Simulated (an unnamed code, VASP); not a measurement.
## One calculation of ZnS, two programs

```
Zn S
1.0
     3.93460    0.00000    0.00000
    -1.96730    3.30822    0.00000
     0.00000    0.00000   24.96000
Zn S
8 8
Direct
  0.00000 0.00000 0.00000
  0.00000 0.00000 0.50000
  0.33333 0.66667 0.12493
  0.66667 0.33333 0.62493
  0.33333 0.66667 0.37509
  0.66667 0.33333 0.87509
  0.33333 0.66667 0.75001
  0.66667 0.33333 0.25001
  0.00000 0.00000 0.09376
  0.00000 0.00000 0.59376
  0.33333 0.66667 0.21869
  0.66667 0.33333 0.71869
  0.33333 0.66667 0.46883
  0.66667 0.33333 0.96883
  0.33333 0.66667 0.84389
  0.66667 0.33333 0.34389
```

Change from the starting cell: x stretched by +3 %, ions relaxed.

Alike in both runs: task relaxation of the atoms; functional PBE; k mesh 8 × 8 × 2; occupations fermi-dirac, width 0.02 eV; no spin polarisation.

```csv
,VASP,unnamed code
version,VASP 6.6.1,unnamed code
potentials or method,"VASP PAW PBE potentials, release 64 (Zn, S)","plane-wave PAW, scalar-relativistic"
plane-wave cutoff (eV),520,420
valence electrons in the cell,144,144
```

```tsv
	VASP	unnamed code	unnamed code less VASP
gap on the k mesh at the Fermi level, each at its own relaxed structure (eV)	1.96	1.96	+0.003
```

The unnamed code's warnings: stress scf threshold loose.

How long it took:

- unnamed code: 156 s of wall time on 1 thread of an Intel Xeon 6975P-C (Granite Rapids), started by `dft run input.yaml --threads 1 --pin off --max-ram 3072MiB --backend cpu --events-out ev --progress --plain --runs-dir out`.

Each run was timed once on a shared host, so it is rough. The unnamed code's time covers its whole relaxation, of 4 steps. The unnamed code was a development build. These times show the scale of the cost.
